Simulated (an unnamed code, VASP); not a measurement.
# AgF in VASP and in the unnamed code

POSCAR

```
AgF
1.0
    4.1171875158      0.0000000000      0.0000000000
   -2.0585937579      3.5655889808      0.0000000000
    0.0000000000      0.0000000000      4.8593432242
Ag F
2 2
Direct
    0.3333333333      0.6666666667      0.2500000000
    0.6666666667      0.3333333333      0.7500000000
    0.6666666667      0.3333333333      0.2500000000
    0.3333333333      0.6666666667      0.7500000000
```

Contents of INCAR.step1:

```
ALGO = Normal
EDIFF = 1E-5
ENCUT = 520
GGA = PE
GGA_COMPAT = F
ISIF = 2
ISMEAR = -1
LASPH = T
LREAL = F
LWAVE = T
NBANDS = 26
NELM = 120
PREC = Accurate
SIGMA = 0.02
```

The input INCAR.step2:

```
AEXX = 0.1
ALGO = Normal
EDIFF = 1E-6
ENCUT = 520
GGA = PE
GGA_COMPAT = F
ISIF = 2
ISMEAR = -1
ISTART = 1
LASPH = T
LCHARG = T
LELF = T
LHFCALC = T
LREAL = F
LVHAR = T
LWAVE = F
NBANDS = 26
NELM = 120
PREC = Accurate
PRECFOCK = Normal
SIGMA = 0.02
```

Contents of KPOINTS:

```
k-points
0
Gamma
  6 6 2
```

Input for the unnamed code:

```yaml
crystal:
  lattice:
    - [4.1171875158, 0.0, 0.0]
    - [-2.0585937579, 3.5655889808, 0.0]
    - [0.0, 0.0, 4.8593432242]
  atoms:
    - { symbol: Ag, position: [0.3333333333, 0.6666666667, 0.25] }
    - { symbol: Ag, position: [0.6666666667, 0.3333333333, 0.75] }
    - { symbol: F, position: [0.6666666667, 0.3333333333, 0.25] }
    - { symbol: F, position: [0.3333333333, 0.6666666667, 0.75] }
kpoints:
  mp_grid: { grid: [6, 6, 2] }
hamiltonian:
  xc: { exchange: pbe, correlation: pbe, exx: { coeff: 0.1 } }
scf:
  occupations: { method: fermi_dirac, width: 0.02 }
  n_extra_bands: 5
output:
  forces: true
  stress: true
  eigenvalues: true
```

Alike in both runs: task single point; functional PBE-based global hybrid with 10 % exact exchange with a share of 0.1 of exact exchange; k mesh 6 × 6 × 2; occupations fermi-dirac, width 0.02 eV; no spin polarisation.

|  | VASP | unnamed code |
| --- | --- | --- |
| version | VASP 6.6.1 | unnamed code |
| potentials or method | VASP PAW PBE potentials, release 64 (Ag, F) | plane waves |
| plane-wave cutoff (eV) | 520 | 420 |
| valence electrons in the cell | 36 | 52 |

VASP gave:

* gap on the k mesh at the Fermi level (eV): 0.83
* pressure (GPa): 2.7
* traceless stress, the component that is largest in VASP (GPa): 0.12

Question: Which values does the unnamed code return?

Answer: gap on the k mesh at the Fermi level (eV): 0.86; pressure (GPa): 2.9; traceless stress, the component that is largest in VASP (GPa): 0.14.

VASP's potentials were made for PBE, not for PBE-based global hybrid with 10 % exact exchange. With one functional, cell and mesh, what is left measures potentials, basis and numerics. VASP's potentials hold 36 valence electrons a cell and the unnamed code's 52, so a difference there can come from the potentials and not from the codes. The unnamed code's warnings: stress exchange threshold loose, stress scf threshold loose.

The k mesh is coarse, so the values compare programs but aren't converged.

Time and hardware:

- unnamed code: 26 s of wall time on 4 threads (processor not recorded), started by `dft run input.yaml --threads 4 --pin off --max-ram 3686MiB --backend cpu --events-out ev --progress --plain --runs-dir out`.

Each run was timed once on a shared host, so it is rough. A time includes anything else that the run computed. The unnamed code was a development build. These times show the scale of the cost.
